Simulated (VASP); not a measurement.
# Al2Au: relaxation of cell and atoms with PBE

Al2Au:

```
Al Au
1.0
     0.00000    5.54532    5.54532
     5.54532    0.00000    5.54532
     5.54532    5.54532    0.00000
Al Au
4 2
Direct
  0.12500 0.12500 0.12500
  0.62500 0.12500 0.12500
  0.12500 0.12500 0.62500
  0.12500 0.62500 0.12500
  0.00000 0.00000 0.00000
  0.25000 0.25000 0.25000
```

```
Program                : VASP 6.6.1
Task                   : relaxation of cell and atoms
Functional             : PBE
Potentials or basis    : VASP PAW PBE potentials, release 64 (Al, Au)
Cutoff                 : 600 eV
k mesh                 : 6 × 6 × 6
Occupations            : gaussian, width 0.1 eV
Spin                   : no spin polarisation
Dipole correction      : no
Further INCAR settings : ALGO = Fast; EDIFF = 1e-06; IBRION = 2; EDIFFG = -0.01; NSW = 100; ISIF = 3
```

- Relaxed volume: 56.93 Å³/atom
- Relaxed cell: a = 7.846 Å, b = 7.846 Å, c = 7.846 Å, α = 60.00°, β = 60.00°, γ = 60.00°
- Space group after relaxing (to 0.1 Å): Fd-3m (No. 227)
- Energy gained by relaxing: 0.0 meV/atom
- Ionic steps: 2
- Pressure after relaxing: 0.0 GPa
- Band gap on the k mesh: zero (bands 17 and 18 overlap by 1.18 eV)

Final structure:
```
Al Au
1.0
     0.00000    5.54831    5.54831
     5.54831    0.00000    5.54831
     5.54831    5.54831    0.00000
Al Au
4 2
Direct
  0.12500 0.12500 0.12500
  0.62500 0.12500 0.12500
  0.12500 0.12500 0.62500
  0.12500 0.62500 0.12500
  0.00000 0.00000 0.00000
  0.25000 0.25000 0.25000
```

Levels at points of the mesh, in eV from the Fermi level:
| k point | band 14 | band 15 | band 16 | band 17 | band 18 | band 19 | band 20 | band 21 |
| --- | --- | --- | --- | --- | --- | --- | --- | --- |
| (0.00, 0.00, 0.00) | -2.70 | -2.70 | -0.76 | -0.76 | -0.76 | 1.77 | 1.77 | 2.02 |
| (0.50, 0.00, 0.00) | -2.87 | -2.42 | -0.30 | -0.30 | -0.17 | 1.84 | 2.12 | 2.13 |
| (0.50, 0.50, 0.00) | -3.05 | -1.46 | -1.46 | 0.42 | 0.42 | 1.77 | 1.77 | 2.05 |

It took 8.7 min on 1 thread of Intel(R) Xeon(R) 6975P-C (Granite Rapids), on a shared host, peak memory 0.62 GiB.

Caveat: spin-orbit coupling is left out, which moves the levels of the heavy elements.
